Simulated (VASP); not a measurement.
# Ga16N16O (a cell with a defect) in VASP: single point with PBE

Aim: the single point of Ga16N16O (a cell with a defect) with PBE.

All numbers are computed with VASP 6.6.1; they aren't measurements. Logs are shortened: lines on timing, memory, paths and dates and some standing lists are left out, and cuts for length are marked.

**1. The cell of the first run**

The cell holds a defect, 33 atoms: a = 6.437 Å, b = 6.437 Å, c = 10.487 Å, α = 90.00°, β = 90.00°, γ = 120.00°.

**2. Single point, PBE**

File INCAR:

```
SYSTEM = Ga16N16O
  PREC = Accurate
  ENCUT = 520
  EDIFF = 1E-6
  ISMEAR = -1
  SIGMA = 0.01
  LREAL = Auto
  LASPH = .True.
  NELM = 120
  ALGO = Normal
  ISIF = 2
  LWAVE = .False.
  LCHARG = .True.
  GGA = PE
  LELF = .True.
  LVHAR = .True.
  NBANDS = 169
  GGA_COMPAT = .False.
  ISYM = -1
```

File KPOINTS:

```
explicit points
1
Reciprocal
  0.25000000   0.25000000   0.25000000 1
```

File POSCAR:

```
Ga16N16O
1.0
    6.4372426900      0.0000000000      0.0000000000
   -3.2186213500      5.5748157000      0.0000000000
    0.0000000000      0.0000000000     10.4870679900
Ga N O
16 16 1
Direct
    0.3271385174      0.1674878687      0.2531643737
    0.1593134997      0.3384904724      0.5015514351
    0.3309972380      0.1664953695      0.7483395747
    0.1684106446      0.3685255461      1.0164130728
    0.3322792862      0.6774681359      0.2551617862
    0.1584296692      0.8380865398      0.5026571779
    0.3250691341      0.6640641053      0.7492991375
    0.1579894935      0.8325880621      0.9994581908
    0.8252646727      0.1671445390      0.2538166056
    0.6596611508      0.3400691793      0.4989984813
    0.8229888056      0.1669664165      0.7473747674
    0.6630618132      0.3458688329      1.0114058582
    0.8306749744      0.6741577125      0.2530917128
    0.6596900323      0.8376635662      0.5031177451
    0.8262578036      0.6647032296      0.7514297616
    0.6605863190      0.8305896103      0.9991275931
    0.3249301041      0.1705012419      0.4396568235
    0.1624590553      0.3414674318      0.1963306619
    0.3669997645      0.1440146263      0.9308754372
    0.1597495132      0.3329647292      0.6882604372
    0.3272523392      0.6731461993      0.4410747603
    0.1614727530      0.8374049029      0.1892385938
    0.3241594811      0.6643211542      0.9380275792
    0.1587163027      0.8322138793      0.6892472717
    0.8258506979      0.1702459868      0.4402289567
    0.6620138785      0.3393272714      0.1959512422
    0.7583070044      0.1432300264      0.9301005781
    0.6618747191      0.3378273115      0.6837527903
    0.8274443248      0.6739096326      0.4393651309
    0.6620160047      0.8375032021      0.1887124220
    0.8230111270      0.6558082270      0.9406747443
    0.6591077447      0.8317770935      0.6900037272
    0.0382139893      0.1033727447     -0.0756987559
```

Potentials or basis: VASP PAW PBE potentials, release 64 (Ga_d, N, O).

On the command line:

```bash
> cat potpaw_PBE.64/Ga_d/POTCAR potpaw_PBE.64/N/POTCAR potpaw_PBE.64/O/POTCAR > POTCAR
> mpirun -np 1 vasp_std > vasp.out
```

OUTCAR:

```text
SYSTEM = Ga16N16O
   PREC = Accurate
   ENCUT = 520
   EDIFF = 1E-6
   ISMEAR = -1
   LREAL = Auto
   LASPH = .True.
   NELM = 120
   ISIF = 2
   GGA = PE
   ISYM = -1

 ion  position               nearest neighbor table
   1  0.327  0.167  0.253-  17 1.96  22 1.96  26 1.96  18 1.98
   2  0.159  0.338  0.502-  20 1.96  25 1.97  17 1.97  21 1.97
   3  0.331  0.166  0.748-  19 1.94  24 1.96  28 1.97  20 1.99
   4  0.168  0.369  0.016-  33 1.77  23 1.84  18 1.89
   5  0.332  0.677  0.255-  21 1.95  30 1.97  22 1.97  18 1.97
   6  0.158  0.838  0.503-  24 1.96  29 1.96  17 1.97  21 1.97
   7  0.325  0.664  0.749-  20 1.95  32 1.96  24 1.97  23 1.98
   8  0.158  0.833  0.999-  19 1.91  31 1.97  23 1.97  22 1.99  33 2.37
   9  0.825  0.167  0.254-  25 1.96  30 1.96  26 1.97  18 1.97
  10  0.660  0.340  0.499-  28 1.94  29 1.96  17 1.97  25 1.97
  11  0.823  0.167  0.747-  27 1.95  32 1.96  28 1.97  20 1.98
  12  0.663  0.346  0.011-  31 1.88  19 1.89  27 1.90  26 1.94
  13  0.831  0.674  0.253-  29 1.95  26 1.96  22 1.96  30 1.97
  14  0.660  0.838  0.503-  32 1.96  21 1.96  29 1.97  25 1.97
  15  0.826  0.665  0.751-  28 1.96  24 1.96  32 1.97  31 1.99
  16  0.661  0.831  0.999-  27 1.92  31 1.98  23 1.98  30 1.99  33 2.31
  17  0.325  0.171  0.440-   1 1.96  10 1.97   6 1.97   2 1.97
  18  0.162  0.341  0.196-   4 1.89   5 1.97   9 1.97   1 1.98
  19  0.367  0.144  0.931-  12 1.89   8 1.91   3 1.94
  20  0.160  0.333  0.688-   7 1.95   2 1.96  11 1.98   3 1.99
  21  0.327  0.673  0.441-   5 1.95  14 1.96   6 1.97   2 1.97
  22  0.161  0.837  0.189-   1 1.96  13 1.96   5 1.97   8 1.99
  23  0.324  0.664  0.938-   4 1.84   8 1.97   7 1.98  16 1.98
  24  0.159  0.832  0.689-   6 1.96   3 1.96  15 1.96   7 1.97
  25  0.826  0.170  0.440-   9 1.96   2 1.97  14 1.97  10 1.97
  26  0.662  0.339  0.196-  12 1.94  13 1.96   1 1.96   9 1.97
  27  0.758  0.143  0.930-  12 1.90  16 1.92  11 1.95
  28  0.662  0.338  0.684-  10 1.94  15 1.96   3 1.97  11 1.97
  29  0.827  0.674  0.439-  13 1.95   6 1.96  10 1.96  14 1.97
  30  0.662  0.838  0.189-   9 1.96   5 1.97  13 1.97  16 1.99
  31  0.823  0.656  0.941-  12 1.88   8 1.97  16 1.98  15 1.99
  32  0.659  0.832  0.690-  14 1.96  11 1.96   7 1.96  15 1.97
  33  0.038  0.103  0.924-   4 1.77  16 2.31   8 2.37

IMPORTANT INFORMATION: All symmetrisations will be switched off!
NOSYMM: (Re-)initialisation of all symmetry stuff for point group C_1.

----------------------------------------------------------------------------------------

                                     Primitive cell

  volume of cell :     376.3436

  direct lattice vectors                    reciprocal lattice vectors
     6.437242690  0.000000000  0.000000000     0.155346015  0.089689064  0.000000000
    -3.218621350  5.574815700  0.000000000     0.000000000  0.179378127  0.000000000
     0.000000000  0.000000000 10.487067990     0.000000000  0.000000000  0.095355537
[... 116 lines left out ...]
   NUPDOWN=      -1.0000    fix difference up-down
   EMIN   =  10.00;   EMAX   =-10.00  energy-range for DOS
   EFERMI =   0.00;   METHOD = LEGACY
   ISMEAR =    -1;   SIGMA  =   0.01  broadening in eV -4-tet -1-fermi 0-gaus
   EFERMI_NEDOS =   21; number of points for ismear=-14 and -15
   IALGO  =     38    algorithm
   IMIX   =      4    mixing-type and parameters
     AMIX     =   0.40;   BMIX     =  1.00
     AMIX_MAG =   1.60;   BMIX_MAG =  1.00
  volume/ion in A,a.u.               =      11.40        76.96
  Fermi-wavevector in a.u.,A,eV,Ry     =   1.507749  2.849233 30.930229  2.273308
  Thomas-Fermi vector in A             =   2.618294
   LORBIT       =      0    0 simple, 1 ext, 2 COOP (PROOUT), +10 PAW based schemes
   GGA     = PE    functional components
   LHFCALC =     F    Hartree Fock is set to
   AEXX    =    0.0000 exact exchange contribution
   IVDW    =     0    specifies the selected vdW correction
   LEPSILON=     F    determine dielectric tensor
   LRPA    =     F    only Hartree local field effects (RPA)
 non-spin polarized calculation
  energy-cutoff  :      520.00
  volume of cell :      376.34
 maximum number of plane-waves:     10144
 NGX is ok and might be reduce to    48
   NGX = 23   NGY = 23   NGZ = 39

 number of electron     294.0000025 magnetization

 Free energy of the ion-electron system (eV)
  ---------------------------------------------------
  ext. energy  EPLUGINS =         0.00000000
  ---------------------------------------------------
  free energy    TOTEN  =      -199.84721880 eV

  energy without entropy =     -199.84721880  energy(sigma->0) =     -199.84721880

 E-fermi :   5.4447     XC(G=0): -11.6475

 val. band max:        5.1852951782   @ k =   0.2500   0.2500   0.2500
 cond. band min:       8.0525412845   @ k =   0.2500   0.2500   0.2500
 fundamental gap:      2.8672461064
 Fermi energy:         5.4446540380

 k-point     1 :       0.2500    0.2500    0.2500
  band No.  band energies     occupation
      1     -13.5413      2.00000
      2     -10.4247      2.00000
      3     -10.2046      2.00000
      4     -10.1318      2.00000
      5     -10.0810      2.00000
      6      -9.9587      2.00000
[... 151 lines left out ...]
    158      11.0553      0.00000
    159      11.1943      0.00000
 [bands above 159 left out]

------------------------ aborting loop because EDIFF is reached ----------------------------------------

  FORCE on cell =-STRESS in cart. coord.  units (eV):
  Direction    XX          YY          ZZ          XY          YZ          ZX
  --------------------------------------------------------------------------------------
  -------------------------------------------------------------------------------------
  Total        9.0606494      9.4673394     10.9990993     -6.0525074      1.0628386     -0.1679209
  in kB       38.5731785     40.3045475     46.8255866    -25.7668562      4.5247376     -0.7148761
  external PRESSURE =      41.9011042 kB  Pullay stress =       0.0000000 kB

 VOLUME and BASIS-vectors are now :
 -----------------------------------------------------------------------------
  energy-cutoff  :      520.00
  volume of cell :      376.34
      direct lattice vectors                 reciprocal lattice vectors
     6.437242690  0.000000000  0.000000000     0.155346015  0.089689064  0.000000000
    -3.218621350  5.574815700  0.000000000     0.000000000  0.179378127  0.000000000
     0.000000000  0.000000000 10.487067990     0.000000000  0.000000000  0.095355537

 POSITION                                       TOTAL-FORCE (eV/Angst)
 -----------------------------------------------------------------------------------
      1.56679      0.93371      2.65495         0.002899     -0.002351      0.004976
     -0.06393      1.88702      5.25980         0.000851      0.000395      0.003711
      1.59482      0.92818      7.84789         0.005163     -0.002793      0.007294
     -0.10204      2.05446      0.17213        -0.001173      0.060336      0.018445
     -0.04155      3.77676      2.67590        -0.001748      0.005885      0.003805
     -1.67763      4.67218      5.27140        -0.001569      0.003284      0.006507
[... 25 lines left out ...]
      1.56566      4.63700      7.23612        -0.001143      0.000407     -0.002208
     -0.08672      0.57628      9.69321         0.014736     -0.022243     -0.022119
 -----------------------------------------------------------------------------------
    total drift:                                0.014283      0.008909      0.007084

  FREE ENERGIE OF THE ION-ELECTRON SYSTEM (eV)
  ---------------------------------------------------
  free  energy   TOTEN  =      -199.8472188001 eV

  energy  without entropy=     -199.8472188001  energy(sigma->0) =     -199.84721880
```

OSZICAR:

```text
N       E                     dE             d eps       ncg     rms          rms(c)
DAV:   1     0.529381865152E+04    0.52938E+04   -0.10987E+05   346   0.323E+03
DAV:   2     0.119853738117E+04   -0.40953E+04   -0.39301E+04   338   0.938E+02
DAV:   3    -0.382223687313E+02   -0.12368E+04   -0.11731E+04   402   0.323E+02
[... 11 lines left out ...]
DAV:  15    -0.199847207270E+03   -0.57646E-04   -0.84705E-04   484   0.422E-01    0.402E-02
DAV:  16    -0.199847217479E+03   -0.10209E-04   -0.41457E-04   636   0.118E-01    0.235E-02
DAV:  17    -0.199847218365E+03   -0.88580E-06   -0.58704E-05   468   0.470E-02    0.988E-03
DAV:  18    -0.199847219005E+03   -0.63948E-06   -0.15077E-05   404   0.349E-02    0.516E-03
DAV:  19    -0.199847218800E+03    0.20459E-06   -0.45883E-06   332   0.249E-02
   1 F= -.19984722E+03 E0= -.19984722E+03  d E =-.293462E-11
```

Run time: 3.2 min. Hardware: 1 thread of Intel Xeon Platinum 8488C (Sapphire Rapids), shared host; peak memory 0.44 GiB.

Results:

```yaml
Free_energy: -199.8472 eV
Pressure: 4.2 GPa
Largest_force: 0.063 eV/Å
Band_gap_on_the_k_mesh: 2.87 eV
```

Forces on the atoms (eV/Å):
```
Ga   0.003 -0.002  0.005
Ga   0.001  0.000  0.004
Ga   0.005 -0.003  0.007
Ga  -0.001  0.060  0.018
Ga  -0.002  0.006  0.004
Ga  -0.002  0.003  0.007
Ga   0.001 -0.003  0.006
Ga   0.008  0.011 -0.009
Ga  -0.001 -0.003  0.004
Ga  -0.001  0.000  0.009
Ga  -0.001 -0.001 -0.002
Ga   0.000  0.005 -0.018
Ga   0.000  0.000  0.006
Ga   0.000  0.001  0.005
Ga   0.002 -0.004  0.002
Ga  -0.003  0.004 -0.006
N    0.000  0.000 -0.004
N   -0.001 -0.001 -0.009
N    0.001  0.000 -0.005
N    0.001  0.002 -0.002
N    0.000  0.001 -0.005
N    0.000 -0.003 -0.001
N   -0.004 -0.030  0.007
N    0.000 -0.001 -0.003
N    0.000  0.000 -0.005
N    0.000  0.001 -0.008
N   -0.015  0.000  0.017
N    0.002  0.001 -0.005
N   -0.001  0.000 -0.006
N    0.000 -0.003  0.002
N   -0.006 -0.018  0.010
N   -0.001  0.000 -0.002
O    0.015 -0.022 -0.022
```

Levels at points of the mesh, in eV from the valence-band top:
```
           k point  band 145  band 146  band 147  band 148  band 149  band 150
(0.25, 0.25, 0.25)     -0.76     -0.35      0.00      2.87      3.79      4.43
```
